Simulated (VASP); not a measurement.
## ZnS: single point with r2SCAN

ZnS:

```xyz
4
Lattice="3.5061 0.0000 0.0000 -1.7531 3.0364 0.0000 0.0000 0.0000 6.4834" Properties=species:S:1:pos:R:3 pbc="T T T"
Zn    0.0000    2.0243    0.0000
Zn    1.7531    1.0121    3.2417
S     0.0000    2.0243    2.4961
S     1.7531    1.0121    5.7378
```

This cell differs from its parent crystal: strain -0.080 along x and y, +0.040 along z.

```json
{"Program": "VASP 6.6.1", "Task": "single point", "Functional": "r2SCAN", "Potentials or basis": "VASP PAW PBE potentials, release 64 (Zn, S)", "Cutoff": "550 eV", "k mesh": "6 × 6 × 4", "Occupations": "gaussian, width 0.05 eV", "Spin": "no spin polarisation"}
```

```
Pressure               : 17.5 GPa
Largest force          : 1.437 eV/Å
Band gap on the k mesh : 2.67 eV
```

Forces in eV/Å, atoms in the order of the input:
```
Zn   0.000  0.000  1.437
Zn   0.000  0.000  1.437
S    0.000  0.000 -1.437
S    0.000  0.000 -1.437
```

Stress tensor (GPa, compression positive):
```
26.48  0.00  0.00
 0.00 26.48  0.00
 0.00  0.00 -0.52
```

Levels at points of the mesh, in eV from the valence-band top:
```tsv
k point	band 15	band 16	band 17	band 18	band 19	band 20	band 21	band 22
(0.00, 0.00, 0.00)	-0.69	-0.69	0.00	0.00	2.67	4.61	6.11	7.05
(0.50, 0.00, 0.00)	-3.94	-2.59	-2.22	-1.52	4.19	4.21	5.01	6.79
(0.00, 0.00, 0.50)	-0.36	-0.36	-0.36	-0.36	4.92	4.92	6.68	6.68
(0.50, 0.00, 0.50)	-2.48	-2.48	-2.09	-2.09	3.46	3.46	5.16	5.16
```

Wall time 3.3 min on 1 thread of Intel Xeon 8481C (shared host), peak memory 0.22 GiB.

Caveat: the cell differs from its parent crystal (strain -0.080 along x and y, +0.040 along z); the stress differs along the axes, from -1 to 26 GPa; the PAW data sets were made with another functional, which shifts forces and pressure a little.
